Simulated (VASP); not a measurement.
Cr:

```
Cr
1.0
     1.14705   -2.46703    0.00000
     1.14705    2.46703    0.00000
     0.00000    0.00000    4.06431
Cr
2
Direct
  0.87053 0.12947 0.75000
  0.12947 0.87053 0.25000
```

Base run:

| Property | Result |
| --- | --- |
| Program | VASP 6.6.1 |
| Functional | PBEsol |
| Potentials or basis | VASP PAW PBE potentials, release 64 (Cr_sv) |
| Cutoff | 700 eV |
| k mesh | 11 × 11 × 6 |
| Occupations | fermi-dirac, width 0.05 eV |
| Spin | collinear spin, ferromagnetic start |
| Starting moments | [1.5, 1.5] μB |
| Fixed moment | 3 μB |

Its results: pressure 11.5 GPa; site moments Cr +1.26 μB; largest force 0.419 eV/Å.

Q: The run is repeated on the same cell with these changes: fixed moment from 3 μB to 6 μB; moments at the start from [1.5, 1.5] to [3.0, 3.0]. What comes out?

A: Pressure 53.3 GPa; site moments Cr +2.48 μB; largest force 0.671 eV/Å.

Caveats: the PAW data sets were made with another functional, which shifts forces and pressure a little; the total moment is fixed, so each spin has its own Fermi level and the state may be an excited one; the stress differs along the axes, from -8 to 28 GPa (at least some runs); the stress differs along the axes, from 28 to 84 GPa (at least some runs).

Run times: two timed runs behind this (PBEsol single point; inputs of 2 atoms) took 3.4 min of wall time each, on one MPI rank of AMD EPYC 7R13 (Zen 3) or Intel Xeon Platinum 8259CL (Skylake/Cascade Lake). Launch command: `mpirun -np 1 vasp_std > vasp.out`. The hosts were shared with other jobs.
